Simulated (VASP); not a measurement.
Here is a VASP 6.6.1 calculation.

The input INCAR:

```
SYSTEM = Fe
PREC = Accurate
ENCUT = 520
EDIFF = 1E-6
ISMEAR = -1
SIGMA = 0.1
LREAL = .FALSE.
LASPH = .TRUE.
NELM = 80
ALGO = Normal
ISIF = 2
LWAVE = .FALSE.
LCHARG = .FALSE.
GGA = RP
NBANDS = 10
```

KPOINTS

```
Automatic mesh
0
G
  15 15 15
  0 0 0
```

File POSCAR:

```
Fe
1.0
   -1.3911065625      1.3911065625      1.3911065625
    1.3911065625     -1.3911065625      1.3911065625
    1.3911065625      1.3911065625     -1.3911065625
Fe
1
Direct
    0.0000000000      0.0000000000      0.0000000000
```

Potentials or basis: VASP PAW PBE potentials, release 64 (Fe).

Launch:

```sh
$ cat potpaw_PBE.64/Fe/POTCAR > POTCAR
$ mpirun -np 1 vasp_std > vasp.out
```

**Question.** What does it give for the band gap on the k mesh?

**Answer.** Zero (bands 4 and 5 overlap by 1.80 eV).

**Question.** Estimate the pressure.

**Answer.** -1.2 GPa.

Caveat: the PAW data sets were made with another functional, which shifts forces and pressure a little; the run has no spin polarisation. Spin polarisation is off, so any magnetic state and its effect on volume and gap are missing.

Cost: the RPBE single point behind this took 5.8 s on one MPI rank of Intel Xeon Platinum 8488C (Sapphire Rapids). The host was shared with other jobs.
